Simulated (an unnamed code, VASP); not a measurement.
**Al4VN2: VASP beside the unnamed code**

```
Al V N
1.0
     2.87499    0.00000    0.00000
    -1.43749    2.48981    0.00000
     0.00000    0.00000   11.80464
Al V N
4 1 2
Direct
  0.66667 0.33333 0.20451
  0.33333 0.66667 0.79549
  0.33333 0.66667 0.40326
  0.66667 0.33333 0.59674
  0.00000 0.00000 0.00000
  0.66667 0.33333 0.88671
  0.33333 0.66667 0.11329
```

Alike in both runs: functional PBE; k mesh 12 × 12 × 4; occupations gaussian, width 0.1 eV; no spin polarisation.

The unnamed code relaxed the structure, and its values are those at the end. VASP's run is a single point on that final structure, the one shown.

|  | VASP | unnamed code |
| --- | --- | --- |
| version | VASP 6.6.1 | unnamed code |
| potentials or method | VASP PAW PBE potentials, release 64 (Al, V_sv, N) | scalar-relativistic, plane waves, PAW |
| plane-wave cutoff (eV) | 520 | 420 |
| valence electrons in the cell | 35 | 35 |

The unnamed code gave:

```
gap on the k mesh at the Fermi level (eV) : none
pressure (GPa)                            : 0.0
rms of the force components (eV/Å)        : 0.001
```

Q: Estimate VASP's values.

A: gap on the k mesh at the Fermi level (eV): none; pressure (GPa): 0.0; rms of the force components (eV/Å): 0.013.

A gap of «none» marks a metal or a gap that the smearing closes.

How long it took:

- unnamed code: 83 s of wall time on 1 thread of an Intel Xeon Platinum 8259CL (Skylake/Cascade Lake), started by `dft run input.yaml --threads 1 --pin off --max-ram 2560MiB --backend cpu --events-out ev --progress --plain --runs-dir out`.

Each time is that of a single run on a host shared with other jobs, which can slow it. The unnamed code's time covers its whole relaxation, of 8 steps. The unnamed code was a development build.
